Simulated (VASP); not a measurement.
Wanted: the native input for a VASP 6.6.1 run.

```yaml
Task: single point
Functional: r2SCAN
Potentials_or_basis: VASP PAW PBE potentials, release 64 (Co)
Cutoff: 520 eV
k_mesh: 13 × 13 × 7
Occupations: fermi-dirac, width 0.1 eV
Spin: collinear spin, ferromagnetic start
Starting_moments: "[3.0, 3.0] μB"
Dipole_correction: no
Further_INCAR_settings: ALGO = Normal; EDIFF = 1e-06; NBANDS = 20
```

Co:

```
CELL_PARAMETERS angstrom
2.50710 0.00000 0.00000
-1.25355 2.17121 0.00000
0.00000 0.00000 4.06860
ATOMIC_POSITIONS crystal
Co 0.33333 0.66667 0.25000
Co 0.66667 0.33333 0.75000
```

The input as run:

POSCAR

```
Co
1.0
    2.5070990100      0.0000000000      0.0000000000
   -1.2535495000      2.1712114300      0.0000000000
    0.0000000000      0.0000000000      4.0686000000
Co
2
Direct
    0.3333333300      0.6666666700      0.2500000000
    0.6666666700      0.3333333300      0.7500000000
```

INCAR.step1

```
SYSTEM = Co
PREC = Accurate
ENCUT = 520
ISMEAR = -1
SIGMA = 0.1
LREAL = .False.
LASPH = .True.
NELM = 150
ISPIN = 2
MAGMOM = 3 3
LMAXMIX = 4
NBANDS = 20
GGA = PE
ALGO = Normal
EDIFF = 1E-4
LWAVE = .True.
LCHARG = .False.
```

INCAR.step2

```
SYSTEM = Co
PREC = Accurate
ENCUT = 520
EDIFF = 1E-6
ISMEAR = -1
SIGMA = 0.1
LREAL = .False.
LASPH = .True.
NELM = 150
ALGO = Normal
ISIF = 2
LWAVE = .False.
LCHARG = .False.
ISPIN = 2
MAGMOM = 3 3
LORBIT = 11
LMAXMIX = 4
METAGGA = R2SCAN
LMIXTAU = .True.
NBANDS = 20
ISTART = 1
```

KPOINTS

```
regular mesh
0
Gamma
  13 13 7
  0 0 0
```

Potentials or basis: VASP PAW PBE potentials, release 64 (Co).

Command:

```console
$ cat potpaw_PBE.64/Co/POTCAR > POTCAR
$ cp INCAR.step1 INCAR
$ mpirun -np 1 vasp_std > vasp.out
$ cp INCAR.step2 INCAR
$ mpirun -np 1 vasp_std > vasp.out
```

It gave:

The pressure is -8.2 GPa and the net moment is 3.56 μB per cell. The site moments are Co +1.85 μB. The valence electrons inside the program's atomic spheres are Co 8.25.

Caveat: the cell stands under tension; the PAW data sets were made with another functional, which shifts forces and pressure a little.

It took 3.8 min on 1 thread of AMD EPYC 7R13 Processor (Zen 3), with other jobs on the host, peak memory 0.16 GiB.
